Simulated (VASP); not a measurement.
# Fe (P6_3/mmc) in VASP: further runs, part 2 of 3

VASP 6.6.1. Earlier steps stand in the parts before.

## (3) Electric field gradients, PBE (volume scaled by 1.02)

The input, INCAR:

```
SYSTEM = Fe
PREC = Accurate
ENCUT = 520
EDIFF = 1E-8
ISMEAR = -1
SIGMA = 0.08
LREAL = .FALSE.
LASPH = .TRUE.
NELM = 100
ALGO = Normal
ISIF = 2
LWAVE = .FALSE.
LCHARG = .FALSE.
GGA = PE
LEFG = .TRUE.
NBANDS = 15
```

The input, KPOINTS:

```
Automatic mesh
0
G
  17 17 10
  0 0 0
```

The input, POSCAR:

```
Fe
1.0
    2.4502783040      0.0000000000      0.0000000000
   -1.2251391520      2.1220032576      0.0000000000
    0.0000000000      0.0000000000      3.8673784861
Fe
2
Direct
    0.3333333333      0.6666666667      0.2500000000
    0.6666666667      0.3333333333      0.7500000000
```

Potentials or basis: VASP PAW PBE potentials, release 64 (Fe).

Command:

```sh
> cat potpaw_PBE.64/Fe/POTCAR > POTCAR
> mpirun -np 1 vasp_std > vasp.out
```

OUTCAR:

```text
SYSTEM = Fe
   PREC = Accurate
   ENCUT = 520
   EDIFF = 1E-8
   ISMEAR = -1
   LREAL = .FALSE.
   LASPH = .TRUE.
   NELM = 100
   ISIF = 2
   GGA = PE

 ion  position               nearest neighbor table
   1  0.333  0.667  0.250-   2 2.40   2 2.40   2 2.40   2 2.40   2 2.40   2 2.40
   2  0.667  0.333  0.750-   1 2.40   1 2.40   1 2.40   1 2.40   1 2.40   1 2.40

  LATTYP: Found a hexagonal cell.
 ALAT       =     2.4502783040
 C/A-ratio  =     1.5783425417

  Lattice vectors:

 A1 = (   2.4502783040,   0.0000000000,   0.0000000000)
 A2 = (  -1.2251391520,   2.1220032576,   0.0000000000)
 A3 = (   0.0000000000,   0.0000000000,   3.8673784861)

Analysis of symmetry for initial positions (statically):
=====================================================================
 Subroutine PRICEL returns:
 Original cell was already a primitive cell.

 Routine SETGRP: Setting up the symmetry group for a
 hexagonal supercell.

 Subroutine GETGRP returns: Found 24 space group operations
 (whereof 12 operations were pure point group operations)
 out of a pool of 24 trial point group operations.

The static configuration has the point symmetry D_3d.
 The point group associated with its full space group is D_6h.

Analysis of symmetry for dynamics (positions and initial velocities):
=====================================================================
 Subroutine PRICEL returns:
 Original cell was already a primitive cell.

 Routine SETGRP: Setting up the symmetry group for a
 hexagonal supercell.

 Subroutine GETGRP returns: Found 24 space group operations
 (whereof 12 operations were pure point group operations)
[... 578 lines left out ...]
      6       5.5376      2.00000
      7       5.9282      2.00000
      8       6.5906      1.99460
      9       7.1735      0.40378
     10       7.7071      0.00064
     11       8.0035      0.00002
     12      14.4858      0.00000
     13      16.4315      0.00000
     14      20.5829      0.00000
     15      21.3611      0.00000

 [... further k-points ...]

------------------------ aborting loop because EDIFF is reached ----------------------------------------

  FORCE on cell =-STRESS in cart. coord.  units (eV):
  Direction    XX          YY          ZZ          XY          YZ          ZX
  --------------------------------------------------------------------------------------
  -------------------------------------------------------------------------------------
  Total        0.4410914      0.4410914      0.5486699      0.0000000      0.0000000      0.0000000
  in kB       35.1447927     35.1447927     43.7163222      0.0000000      0.0000000      0.0000000
  external PRESSURE =      38.0019692 kB  Pullay stress =       0.0000000 kB

 VOLUME and BASIS-vectors are now :
 -----------------------------------------------------------------------------
  energy-cutoff  :      520.00
  volume of cell :       20.11
      direct lattice vectors                 reciprocal lattice vectors
     2.450278304  0.000000000  0.000000000     0.408116906  0.235626405  0.000000000
    -1.225139152  2.122003258  0.000000000     0.000000000  0.471252811  0.000000000
     0.000000000  0.000000000  3.867378486     0.000000000  0.000000000  0.258573089

 POSITION                                       TOTAL-FORCE (eV/Angst)
 -----------------------------------------------------------------------------------
     -0.00000      1.41467      0.96684         0.000000     -0.000000      0.000000
      1.22514      0.70733      2.90053         0.000000      0.000000      0.000000
 -----------------------------------------------------------------------------------
    total drift:                                0.000000     -0.000000     -0.000000

  FREE ENERGIE OF THE ION-ELECTRON SYSTEM (eV)
  ---------------------------------------------------
  free  energy   TOTEN  =       -16.3310955692 eV

  energy  without entropy=      -16.2760651392  energy(sigma->0) =      -16.30358035

 Electric field gradients (V/A^2)
---------------------------------------------------------------------
 ion       V_xx      V_yy      V_zz      V_xy      V_xz      V_yz
---------------------------------------------------------------------
   1       3.767     3.767    -7.534    -0.000     0.000    -0.000
   2       3.767     3.767    -7.534    -0.000    -0.000     0.000
---------------------------------------------------------------------

 Electric field gradients after diagonalization (V/A^2)
 (convention: |V_zz| > |V_xx| > |V_yy|)
----------------------------------------------------------------------
 ion       V_xx      V_yy      V_zz     asymmetry (V_yy - V_xx)/ V_zz
----------------------------------------------------------------------
   1       3.767     3.766    -7.534       0.000
   2       3.767     3.766    -7.534       0.000
----------------------------------------------------------------------

           NMR quadrupolar parameters

 Cq : quadrupolar parameter    Cq=e*Q*V_zz/h
 eta: asymmetry parameters     (V_yy - V_xx)/ V_zz
 Q  : nuclear electric quadrupole moment in mb (millibarn)
----------------------------------------------------------------------
 ion       Cq(MHz)       eta       Q (mb)
----------------------------------------------------------------------
   1      -0.018       0.000       1.000
   2      -0.018       0.000       1.000
----------------------------------------------------------------------
```

OSZICAR:

```text
N       E                     dE             d eps       ncg     rms          rms(c)
DAV:   1     0.768369367043E+02    0.76837E+02   -0.73069E+03  6036   0.144E+03
DAV:   2    -0.174524963009E+02   -0.94289E+02   -0.84291E+02  5940   0.246E+02
DAV:   3    -0.194830316902E+02   -0.20305E+01   -0.19556E+01  7305   0.521E+01
DAV:   4    -0.194952214173E+02   -0.12190E-01   -0.12188E-01  7011   0.344E+00
DAV:   5    -0.194953781620E+02   -0.15674E-03   -0.15675E-03  7284   0.385E-01    0.175E+01
DAV:   6    -0.165516815715E+02    0.29437E+01   -0.12219E+01  6577   0.751E+01    0.249E+00
DAV:   7    -0.163697842319E+02    0.18190E+00   -0.83799E-01  7025   0.183E+01    0.104E+00
DAV:   8    -0.163426782956E+02    0.27106E-01   -0.53230E-03  8985   0.115E+00    0.499E-01
DAV:   9    -0.163311303691E+02    0.11548E-01   -0.20461E-03  9055   0.543E-01    0.762E-02
DAV:  10    -0.163311060312E+02    0.24338E-04   -0.18049E-04  7742   0.246E-01    0.344E-02
DAV:  11    -0.163310939214E+02    0.12110E-04   -0.12118E-05  7727   0.773E-02    0.378E-03
DAV:  12    -0.163310950451E+02   -0.11237E-05   -0.63316E-07  6661   0.961E-03    0.177E-03
DAV:  13    -0.163310954003E+02   -0.35518E-06   -0.63968E-09  5691   0.961E-04    0.303E-04
DAV:  14    -0.163310955735E+02   -0.17324E-06   -0.12811E-09  3698   0.380E-04    0.491E-05
DAV:  15    -0.163310955692E+02    0.43196E-08   -0.30820E-10  3474   0.247E-04
   1 F= -.16331096E+02 E0= -.16303580E+02  d E =-.550304E-01
```

It took 38 s on 1 thread of AMD EPYC 7R13 (Zen 3), shared host; peak memory 0.13 GiB.

Results:

- Free energy: -16.3311 eV
- Pressure: 3.8 GPa
- Band gap on the k mesh: zero (band 8 reaches 7.91 eV, above the bottom of band 9 at 6.06 eV)

Levels at points of the mesh, in eV from the Fermi level:
| k point | band 4 | band 5 | band 6 | band 7 | band 8 | band 9 | band 10 | band 11 | band 12 | band 13 |
| --- | --- | --- | --- | --- | --- | --- | --- | --- | --- | --- |
| (0.00, 0.00, 0.00) | -1.69 | -1.54 | -1.21 | -1.21 | -0.87 | -0.87 | 0.57 | 0.72 | 0.72 | 8.93 |
| (0.00, 0.00, 0.50) | -2.10 | -1.81 | -1.81 | -1.81 | -1.81 | 0.33 | 0.33 | 0.33 | 0.33 | 17.36 |

Electric field gradients, principal values (V/Å²):
```tsv
atom	least	middle	greatest (by size)
1 Fe	3.766	3.767	-7.534
2 Fe	3.766	3.767	-7.534
```

Caveat: without QUAD_EFG the Cq values of the log hold for a quadrupole moment of 1 mb, not for the nuclei; the run has no spin polarisation. Spin polarisation is off, so any magnetic state and its effect on volume and gap are missing.

## (4) Electric field gradients, PBE (volume scaled by 1.04)

The input, INCAR:

```
PREC = Accurate
ENCUT = 520
EDIFF = 1E-8
ISMEAR = -1
SIGMA = 0.08
LREAL = False
LASPH = True
NELM = 80
ALGO = Normal
ISIF = 2
LWAVE = False
LCHARG = False
GGA = PE
LEFG = True
NBANDS = 15
```

The input, KPOINTS:

```
regular mesh
0
Gamma
  17 17 10
```

The input, POSCAR:

```
Fe
1.0
    2.4661896480      0.0000000000      0.0000000000
   -1.2330948240      2.1357828857      0.0000000000
    0.0000000000      0.0000000000      3.8924920371
Fe
2
Direct
    0.3333333333      0.6666666667      0.2500000000
    0.6666666667      0.3333333333      0.7500000000
```

Potentials or basis: VASP PAW PBE potentials, release 64 (Fe).

Command:

```sh
> cat potpaw_PBE.64/Fe/POTCAR > POTCAR
> mpirun -np 1 vasp_std > vasp.out
```

OUTCAR:

```text
PREC = Accurate
   ENCUT = 520
   EDIFF = 1E-8
   ISMEAR = -1
   LREAL = False
   LASPH = True
   NELM = 80
   ISIF = 2
   GGA = PE

 ion  position               nearest neighbor table
   1  0.333  0.667  0.250-   2 2.41   2 2.41   2 2.41   2 2.41   2 2.41   2 2.41
   2  0.667  0.333  0.750-   1 2.41   1 2.41   1 2.41   1 2.41   1 2.41   1 2.41

  LATTYP: Found a hexagonal cell.
 ALAT       =     2.4661896480
 C/A-ratio  =     1.5783425416

  Lattice vectors:

 A1 = (   2.4661896480,   0.0000000000,   0.0000000000)
 A2 = (  -1.2330948240,   2.1357828857,   0.0000000000)
 A3 = (   0.0000000000,   0.0000000000,   3.8924920371)

Analysis of symmetry for initial positions (statically):
=====================================================================
 Subroutine PRICEL returns:
 Original cell was already a primitive cell.

 Routine SETGRP: Setting up the symmetry group for a
 hexagonal supercell.

 Subroutine GETGRP returns: Found 24 space group operations
 (whereof 12 operations were pure point group operations)
 out of a pool of 24 trial point group operations.

The static configuration has the point symmetry D_3d.
 The point group associated with its full space group is D_6h.

Analysis of symmetry for dynamics (positions and initial velocities):
=====================================================================
 Subroutine PRICEL returns:
 Original cell was already a primitive cell.

 Routine SETGRP: Setting up the symmetry group for a
 hexagonal supercell.

 Subroutine GETGRP returns: Found 24 space group operations
 (whereof 12 operations were pure point group operations)
 out of a pool of 24 trial point group operations.

The dynamic configuration has the point symmetry D_3d.
 The point group associated with its full space group is D_6h.

 Subroutine INISYM returns: Found 24 space group operations
 (whereof 12 operations are pure point group operations),
 and found     1 'primitive' translations

----------------------------------------------------------------------------------------

                                     Primitive cell

  volume of cell :      20.5027

  direct lattice vectors                    reciprocal lattice vectors
     2.466189648  0.000000000  0.000000000     0.405483820  0.234106193  0.000000000
    -1.233094824  2.135782886  0.000000000     0.000000000  0.468212386  0.000000000
     0.000000000  0.000000000  3.892492037     0.000000000  0.000000000  0.256904829

  length of vectors
     2.466189648  2.466189648  3.892492037     0.468212386  0.468212386  0.256904829

  position of ions in fractional coordinates (direct lattice)
     0.333333333  0.666666667  0.250000000
     0.666666667  0.333333333  0.750000000

  ion indices of the primitive-cell ions
   primitive index   ion index
                 1           1
                 2           2

----------------------------------------------------------------------------------------

 KPOINTS: regular mesh

Automatic generation of k-mesh.
 Grid dimensions read from file:
[... 83 lines left out ...]
   IMIX   =      4    mixing-type and parameters
     AMIX     =   0.40;   BMIX     =  1.00
     AMIX_MAG =   1.60;   BMIX_MAG =  1.00
  volume/ion in A,a.u.               =      10.25        69.18
  Fermi-wavevector in a.u.,A,eV,Ry     =   1.507224  2.848240 30.908673  2.271723
  Thomas-Fermi vector in A             =   2.617838
   LORBIT       =      0    0 simple, 1 ext, 2 COOP (PROOUT), +10 PAW based schemes
   GGA     = PE    functional components
   LHFCALC =     F    Hartree Fock is set to
   AEXX    =    0.0000 exact exchange contribution
   IVDW    =     0    specifies the selected vdW correction
   LEPSILON=     F    determine dielectric tensor
   LRPA    =     F    only Hartree local field effects (RPA)
 non-spin polarized calculation
  energy-cutoff  :      520.00
  volume of cell :       20.50
 maximum number of plane-waves:       573
   NGX =  9   NGY =  9   NGZ = 15

 number of electron      16.0000003 magnetization

 Free energy of the ion-electron system (eV)
  ---------------------------------------------------
  ext. energy  EPLUGINS =         0.00000000
  ---------------------------------------------------
  free energy    TOTEN  =       -16.33331683 eV

  energy without entropy =      -16.27671085  energy(sigma->0) =      -16.30501384

 E-fermi :   6.8410     XC(G=0): -13.7566

 val. band max:        6.8399637240   @ k =   0.2941   0.0000   0.2000
 cond. band min:       6.8413664559   @ k =   0.2941   0.0000   0.0000
 fundamental gap:      0.0014027319
 Fermi energy:         6.8410380162

 k-point     1 :       0.0000    0.0000    0.0000
  band No.  band energies     occupation
      1      -2.0413      2.00000
      2       1.9474      2.00000
      3       5.2048      2.00000
      4       5.2048      2.00000
      5       5.3430      2.00000
      6       5.6679      2.00000
      7       5.6679      2.00000
      8       5.9958      1.99995
      9       5.9958      1.99995
     10       7.4000      0.00185
     11       7.5437      0.00031
     12       7.5437      0.00031
     13      15.5755      0.00000
     14      28.6676      0.00000
[... 401 lines left out ...]
      2       3.2219      2.00000
      3       3.5477      2.00000
      4       3.7313      2.00000
      5       4.9687      2.00000
      6       5.3575      2.00000
      7       5.7360      2.00000
      8       6.3822      1.99356
      9       6.9489      0.41213
     10       7.4655      0.00081
     11       7.7543      0.00002
     12      14.1297      0.00000
     13      16.0338      0.00000
     14      20.1606      0.00000
     15      20.8986      0.00000

 [... further k-points ...]

------------------------ aborting loop because EDIFF is reached ----------------------------------------

  FORCE on cell =-STRESS in cart. coord.  units (eV):
  Direction    XX          YY          ZZ          XY          YZ          ZX
  --------------------------------------------------------------------------------------
  -------------------------------------------------------------------------------------
  Total       -0.2644277     -0.2644277     -0.1884013     -0.0000000     -0.0000000      0.0000000
  in kB      -20.6636142    -20.6636142    -14.7225562     -0.0000000     -0.0000000      0.0000000
  external PRESSURE =     -18.6832615 kB  Pullay stress =       0.0000000 kB

 VOLUME and BASIS-vectors are now :
 -----------------------------------------------------------------------------
  energy-cutoff  :      520.00
  volume of cell :       20.50
      direct lattice vectors                 reciprocal lattice vectors
     2.466189648  0.000000000  0.000000000     0.405483820  0.234106193  0.000000000
    -1.233094824  2.135782886  0.000000000     0.000000000  0.468212386  0.000000000
     0.000000000  0.000000000  3.892492037     0.000000000  0.000000000  0.256904829

 POSITION                                       TOTAL-FORCE (eV/Angst)
 -----------------------------------------------------------------------------------
     -0.00000      1.42386      0.97312         0.000000     -0.000000      0.000000
      1.23309      0.71193      2.91937        -0.000000      0.000000      0.000000
 -----------------------------------------------------------------------------------
    total drift:                                0.000000     -0.000000     -0.000000

  FREE ENERGIE OF THE ION-ELECTRON SYSTEM (eV)
  ---------------------------------------------------
  free  energy   TOTEN  =       -16.3333168326 eV

  energy  without entropy=      -16.2767108509  energy(sigma->0) =      -16.30501384

 Electric field gradients (V/A^2)
---------------------------------------------------------------------
 ion       V_xx      V_yy      V_zz      V_xy      V_xz      V_yz
---------------------------------------------------------------------
   1       3.626     3.625    -7.251    -0.001     0.000     0.000
   2       3.626     3.625    -7.251    -0.001     0.000     0.000
---------------------------------------------------------------------

 Electric field gradients after diagonalization (V/A^2)
 (convention: |V_zz| > |V_xx| > |V_yy|)
----------------------------------------------------------------------
 ion       V_xx      V_yy      V_zz     asymmetry (V_yy - V_xx)/ V_zz
----------------------------------------------------------------------
   1       3.626     3.625    -7.251       0.000
   2       3.626     3.625    -7.251       0.000
----------------------------------------------------------------------

           NMR quadrupolar parameters

 Cq : quadrupolar parameter    Cq=e*Q*V_zz/h
 eta: asymmetry parameters     (V_yy - V_xx)/ V_zz
 Q  : nuclear electric quadrupole moment in mb (millibarn)
----------------------------------------------------------------------
 ion       Cq(MHz)       eta       Q (mb)
----------------------------------------------------------------------
   1      -0.018       0.000       1.000
   2      -0.018       0.000       1.000
----------------------------------------------------------------------
```

Wall time 53 s (1 thread of AMD EPYC 7R13 (Zen 3), shared host); peak memory 0.13 GiB.

What came out:

```yaml
Free_energy: -16.3333 eV
Pressure: -1.9 GPa
Band_gap_on_the_k_mesh: zero (band 8 reaches 7.66 eV, above the bottom of band 9 at 5.86 eV)
```

Stress tensor (GPa, compression positive):
```
-2.07  0.00  0.00
 0.00 -2.07  0.00
 0.00  0.00 -1.47
```

Electric field gradients, principal values (V/Å²):
```tsv
atom	least	middle	greatest (by size)
1 Fe	3.625	3.626	-7.251
2 Fe	3.625	3.626	-7.251
```

Caveat: without QUAD_EFG the Cq values of the log hold for a quadrupole moment of 1 mb, not for the nuclei; the run has no spin polarisation. Spin polarisation is off, so any magnetic state and its effect on volume and gap are missing.

[end of part 2 of 3]
